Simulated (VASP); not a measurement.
# HoO3 (P4/mmm) in VASP: notebook

Runs on HoO3. Level: PBE. Tasks: single point, relaxation of cell and atoms.

Program: VASP 6.6.1. These are calculated values, not measurements. Logs are shortened: lines on timing, memory, paths and dates and some standing lists are left out, and cuts for length are marked.

### 1 The cell of the first run

The structure is tetragonal, space group P4/mmm (No. 123). Conventional cell: a = 3.410 Å, b = 3.410 Å, c = 4.223 Å, α = 90.00°, β = 90.00°, γ = 90.00°. Ho (site symmetry 4/mmm) has 6 O at 2.11 to 2.41 Å within 2.8 Å. Within 2.8 Å of O (site symmetry 4/mmm) lie 6 O at 2.11 to 2.41 Å. Within 2.8 Å of O (site symmetry 4/mmm) lie 2 Ho at 2.11 Å and 4 O at 2.41 Å. O (site symmetry 4/mmm) has 2 O at 2.11 Å and 4 Ho at 2.41 Å within 2.8 Å.

The cell was built from a structure type or drawn by symmetry, and may not be a known phase.

### 2 Single point, PBE

INCAR reads:

```
PREC = Accurate
ENCUT = 600
EDIFF = 1E-6
ISMEAR = 0
SIGMA = 0.1
LREAL = False
LASPH = True
NELM = 200
ALGO = Normal
ISIF = 2
LWAVE = False
LCHARG = False
GGA = PE
NBANDS = 22
GGA_COMPAT = False
LMAXMIX = 6
```

KPOINTS reads:

```
Automatic mesh
0
Gamma
  4 4 4
```

POSCAR reads:

```
HoO3
1.0
    3.4096256922      0.0000000000      0.0000000000
    0.0000000000      3.4096256922      0.0000000000
    0.0000000000      0.0000000000      4.2230392838
Ho O
1 3
Direct
    0.0000000000      0.0000000000      0.5000000000
    0.5000000000      0.5000000000      0.0000000000
    0.0000000000      0.0000000000      0.0000000000
    0.5000000000      0.5000000000      0.5000000000
```

Potentials or basis: VASP PAW PBE potentials, release 64 (Ho_3, O), 4f in core.

The run is started by

```
$ cat potpaw_PBE.64/Ho_3/POTCAR potpaw_PBE.64/O/POTCAR > POTCAR
$ mpirun -np 1 vasp_std > vasp.out
```

OUTCAR:

```text
PREC = Accurate
   ENCUT = 600
   EDIFF = 1E-6
   ISMEAR = 0
   LREAL = False
   LASPH = True
   NELM = 200
   ISIF = 2
   GGA = PE

 ion  position               nearest neighbor table
   1  0.000  0.000  0.500-   3 2.11   3 2.11   4 2.41   4 2.41   4 2.41   4 2.41
   2  0.500  0.500  0.000-
   3  0.000  0.000  0.000-   1 2.11   1 2.11
   4  0.500  0.500  0.500-   1 2.41   1 2.41   1 2.41   1 2.41

  LATTYP: Found a simple tetragonal cell.
 ALAT       =     3.4096256922
 C/A-ratio  =     1.2385638968

  Lattice vectors:

 A1 = (   3.4096256922,   0.0000000000,   0.0000000000)
 A2 = (   0.0000000000,   3.4096256922,   0.0000000000)
 A3 = (   0.0000000000,   0.0000000000,   4.2230392838)

Analysis of symmetry for initial positions (statically):
=====================================================================
 Subroutine PRICEL returns:
 Original cell was already a primitive cell.

 Routine SETGRP: Setting up the symmetry group for a
 simple tetragonal supercell.

 Subroutine GETGRP returns: Found 16 space group operations
 (whereof 16 operations were pure point group operations)
 out of a pool of 16 trial point group operations.

The static configuration has the point symmetry D_4h.

Analysis of symmetry for dynamics (positions and initial velocities):
=====================================================================
 Subroutine PRICEL returns:
 Original cell was already a primitive cell.

 Routine SETGRP: Setting up the symmetry group for a
 simple tetragonal supercell.

 Subroutine GETGRP returns: Found 16 space group operations
 (whereof 16 operations were pure point group operations)
 out of a pool of 16 trial point group operations.

The dynamic configuration has the point symmetry D_4h.

 Subroutine INISYM returns: Found 16 space group operations
 (whereof 16 operations are pure point group operations),
 and found     1 'primitive' translations

----------------------------------------------------------------------------------------

                                     Primitive cell

  volume of cell :      49.0951

[... 77 lines left out ...]
   ISTART =      0    job   : 0-new  1-cont  2-samecut
   ICHARG =      2    charge: 1-file 2-atom 10-const
   ISPIN  =      1    spin polarized calculation?
   LNONCOLLINEAR =      F non collinear calculations
   LSORBIT =      F    spin-orbit coupling
   LASPH  =      T    aspherical Exc in radial PAW
   ENCUT  =  600.0 eV  44.10 Ry    6.64 a.u.   6.81  6.81  8.43*2*pi/ulx,y,z
   NELM   =    200;   NELMIN=  2; NELMDL= -5     # of ELM steps
   EDIFF  = 0.1E-05   stopping-criterion for ELM
   LREAL  =      F    real-space projection
   EDIFFG = 0.1E-04   stopping-criterion for IOM
   NSW    =      0    number of steps for IOM
   IBRION =     -1    ionic relax: 0-MD 1-quasi-New 2-CG
   NFREE  =      0    steps in history (QN), initial steepest desc. (CG)
   ISIF   =      2    stress and relaxation
   ISYM   =      2    0-nonsym 1-usesym 2-fastsym
   POTIM  = 0.5000    time-step for ionic-motion
   TEBEG  =    0.0;   TEEND  =   0.0 temperature during run
   PSTRESS=    0.0 pullay stress
   NELECT =      27.0000    total number of electrons
   NUPDOWN=      -1.0000    fix difference up-down
   EMIN   =  10.00;   EMAX   =-10.00  energy-range for DOS
   EFERMI =   0.00;   METHOD = LEGACY
   ISMEAR =     0;   SIGMA  =   0.10  broadening in eV -4-tet -1-fermi 0-gaus
   EFERMI_NEDOS =   21; number of points for ismear=-14 and -15
   IALGO  =     38    algorithm
   IMIX   =      4    mixing-type and parameters
     AMIX     =   0.40;   BMIX     =  1.00
     AMIX_MAG =   1.60;   BMIX_MAG =  1.00
  volume/ion in A,a.u.               =      12.27        82.83
  Fermi-wavevector in a.u.,A,eV,Ry     =   1.341271  2.534635 24.476993  1.799008
  Thomas-Fermi vector in A             =   2.469518
   LORBIT       =      0    0 simple, 1 ext, 2 COOP (PROOUT), +10 PAW based schemes
   GGA     = PE    functional components
   LHFCALC =     F    Hartree Fock is set to
   AEXX    =    0.0000 exact exchange contribution
   IVDW    =     0    specifies the selected vdW correction
   LEPSILON=     F    determine dielectric tensor
   LRPA    =     F    only Hartree local field effects (RPA)
 non-spin polarized calculation
 Gauss-broadening in eV      SIGMA  =   0.10
  energy-cutoff  :      600.00
  volume of cell :       49.10
 maximum number of plane-waves:      1664
 NGX is ok and might be reduce to    28
   NGX = 13   NGY = 13   NGZ = 17

 number of electron      26.9999990 magnetization

 Free energy of the ion-electron system (eV)
  ---------------------------------------------------
  ext. energy  EPLUGINS =         0.00000000
  ---------------------------------------------------
  free energy    TOTEN  =       -24.33274765 eV

  energy without entropy =      -24.31633388  energy(sigma->0) =      -24.32454076

 E-fermi :   2.6008     XC(G=0): -10.9155

 val. band max:        2.5579601057   @ k =   0.5000   0.2500   0.2500
 cond. band min:       2.6286549322   @ k =   0.5000   0.2500   0.2500
 fundamental gap:      0.0706948265
 Fermi energy:         2.6008029225

 k-point     1 :       0.0000    0.0000    0.0000
  band No.  band energies     occupation
      1     -20.2540      2.00000
      2     -20.2278      2.00000
      3     -20.2278      2.00000
      4     -16.5825      2.00000
      5     -14.7770      2.00000
      6     -12.8427      2.00000
[... 439 lines left out ...]
     21      13.4515      0.00000
     22      13.4515      0.00000

------------------------ aborting loop because EDIFF is reached ----------------------------------------

  FORCE on cell =-STRESS in cart. coord.  units (eV):
  Direction    XX          YY          ZZ          XY          YZ          ZX
  --------------------------------------------------------------------------------------
  -------------------------------------------------------------------------------------
  Total        0.0795923      0.0795923      0.6693851      0.0000000     -0.0000000      0.0000000
  in kB        2.5974251      2.5974251     21.8448025      0.0000000     -0.0000000      0.0000000
  external PRESSURE =       9.0132176 kB  Pullay stress =       0.0000000 kB

 VOLUME and BASIS-vectors are now :
 -----------------------------------------------------------------------------
  energy-cutoff  :      600.00
  volume of cell :       49.10
      direct lattice vectors                 reciprocal lattice vectors
     3.409625692  0.000000000  0.000000000     0.293287325  0.000000000  0.000000000
     0.000000000  3.409625692  0.000000000     0.000000000  0.293287325  0.000000000
     0.000000000  0.000000000  4.223039284     0.000000000  0.000000000  0.236796282

 POSITION                                       TOTAL-FORCE (eV/Angst)
 -----------------------------------------------------------------------------------
      0.00000      0.00000      2.11152         0.000000      0.000000      0.000000
      1.70481      1.70481      0.00000         0.000000      0.000000      0.000000
      0.00000      0.00000      0.00000         0.000000      0.000000      0.000000
      1.70481      1.70481      2.11152         0.000000      0.000000      0.000000
 -----------------------------------------------------------------------------------
    total drift:                                0.000000      0.000000      0.000000

  FREE ENERGIE OF THE ION-ELECTRON SYSTEM (eV)
  ---------------------------------------------------
  free  energy   TOTEN  =       -24.3327476463 eV

  energy  without entropy=      -24.3163338797  energy(sigma->0) =      -24.32454076
```

OSZICAR:

```text
N       E                     dE             d eps       ncg     rms          rms(c)
DAV:   1     0.206871341857E+03    0.20687E+03   -0.13644E+04   904   0.135E+03
DAV:   2    -0.105364036931E+02   -0.21741E+03   -0.20355E+03  1258   0.383E+02
DAV:   3    -0.266118479562E+02   -0.16075E+02   -0.15738E+02  1212   0.102E+02
DAV:   4    -0.267476064484E+02   -0.13576E+00   -0.13552E+00  1076   0.842E+00
DAV:   5    -0.267501961840E+02   -0.25897E-02   -0.25892E-02  1060   0.109E+00    0.314E+01
DAV:   6    -0.260447937456E+02    0.70540E+00   -0.31787E+01  1194   0.296E+01    0.246E+01
DAV:   7    -0.247128593684E+02    0.13319E+01   -0.19689E+01  1190   0.179E+01    0.193E+01
DAV:   8    -0.244068889123E+02    0.30597E+00   -0.19479E+00  1174   0.958E+00    0.679E+00
DAV:   9    -0.243434191274E+02    0.63470E-01   -0.41951E-01  1136   0.490E+00    0.994E-01
DAV:  10    -0.243325391572E+02    0.10880E-01   -0.52934E-02  1122   0.171E+00    0.351E-01
DAV:  11    -0.243327608303E+02   -0.22167E-03   -0.68038E-03   964   0.548E-01    0.153E-01
DAV:  12    -0.243327418799E+02    0.18950E-04   -0.66606E-04  1174   0.184E-01    0.512E-02
DAV:  13    -0.243327466174E+02   -0.47375E-05   -0.25080E-04  1112   0.932E-02    0.217E-02
DAV:  14    -0.243327477783E+02   -0.11609E-05   -0.24469E-05  1206   0.315E-02    0.860E-03
DAV:  15    -0.243327476463E+02    0.13196E-06   -0.12396E-06   610   0.869E-03
   1 F= -.24332748E+02 E0= -.24324541E+02  d E =-.164138E-01
```

Run time: 16 s. Hardware: 1 thread of Intel Xeon 6975P-C (Granite Rapids), shared host; peak memory 0.18 GiB.

What came out:

- Free energy: -24.3327 eV
- Pressure: 0.9 GPa
- Band gap on the k mesh: zero (an odd number of electrons rules out a gap without spin polarisation)

Caveat: the k points lie up to 0.46 Å⁻¹ apart, too coarse for converged energies and pressures of a metal; spin-orbit coupling is left out, which moves the levels of the heavy elements; the 4f electrons are frozen in the core, so they carry no moment and show no levels; an odd number of electrons without spin polarisation forces a metal; a magnetic or distorted state may lie lower; the run has no spin polarisation. Spin polarisation is off, so any magnetic state and its effect on volume and gap are missing.

### 3 Single point, PBE

This run uses another cell than the first one, of 14.09 Å³/atom.

INCAR reads:

```
ALGO = Normal
EDIFF = 1E-6
ENCUT = 600
GGA = PE
GGA_COMPAT = False
ISIF = 2
ISMEAR = 0
LASPH = True
LCHARG = False
LMAXMIX = 6
LREAL = False
LWAVE = False
NBANDS = 22
NELM = 200
PREC = Accurate
SIGMA = 0.1
```

KPOINTS reads:

```
k-points
0
Gamma
  4 4 4
```

POSCAR reads:

```
HoO3
1.0
    3.7452276600      0.0000000000      0.0000000000
    0.0000000000      3.7452276600      0.0000000000
    0.0000000000      0.0000000000      4.0175535200
Ho O
1 3
Direct
    0.0000000000      0.0000000000      0.5000000000
    0.5000000000      0.5000000000      0.0000000000
    0.0000000000      0.0000000000      0.0000000000
    0.5000000000      0.5000000000      0.5000000000
```

Potentials or basis: VASP PAW PBE potentials, release 64 (Ho_3, O), 4f in core.

The run is started by

```
$ cat potpaw_PBE.64/Ho_3/POTCAR potpaw_PBE.64/O/POTCAR > POTCAR
$ mpirun -np 1 vasp_std > vasp.out
```

It took 21 s on 1 thread of Intel Xeon 6975P-C (Granite Rapids), shared host; peak memory 0.19 GiB.

Results (log left out):

* Free energy: -23.6251 eV
* Pressure: -2.2 GPa
* Band gap on the k mesh: zero (an odd number of electrons rules out a gap without spin polarisation)

Stress tensor (GPa, compression positive):
```
-12.48   0.00   0.00
  0.00 -12.48   0.00
  0.00   0.00  18.43
```

Levels at points of the mesh, in eV from the Fermi level:
```csv
k point,band 9,band 10,band 11,band 12,band 13,band 14,band 15,band 16,band 17,band 18
"(0.00, 0.00, 0.00)",-2.88,-1.24,-1.24,-0.04,0.37,0.37,2.33,3.14,3.26,5.81
"(0.50, 0.00, 0.00)",-3.19,-1.52,-1.15,-0.51,-0.33,-0.05,3.24,4.90,5.12,6.06
"(0.50, 0.50, 0.00)",-3.70,-1.50,-1.50,-0.02,0.59,0.59,3.26,4.46,4.46,5.51
"(0.00, 0.00, 0.50)",-2.75,-1.91,-1.91,-0.95,-0.72,-0.13,-0.13,2.64,3.80,5.96
"(0.50, 0.00, 0.50)",-2.66,-2.56,-1.99,-1.47,-1.10,-0.81,-0.73,5.05,7.47,7.71
"(0.50, 0.50, 0.50)",-3.72,-2.29,-2.29,-0.87,-0.69,0.17,0.17,5.70,7.31,7.34
```

Caveat: the k points lie up to 0.42 Å⁻¹ apart, too coarse for converged energies and pressures of a metal; spin-orbit coupling is left out, which moves the levels of the heavy elements; the 4f electrons are frozen in the core, so they carry no moment and show no levels; an odd number of electrons without spin polarisation forces a metal; a magnetic or distorted state may lie lower; the run has no spin polarisation. With open d or f shells a metallic result of PBE can be an artefact of self-interaction; +U or a hybrid may open a gap.

[end of part 1 of 2]
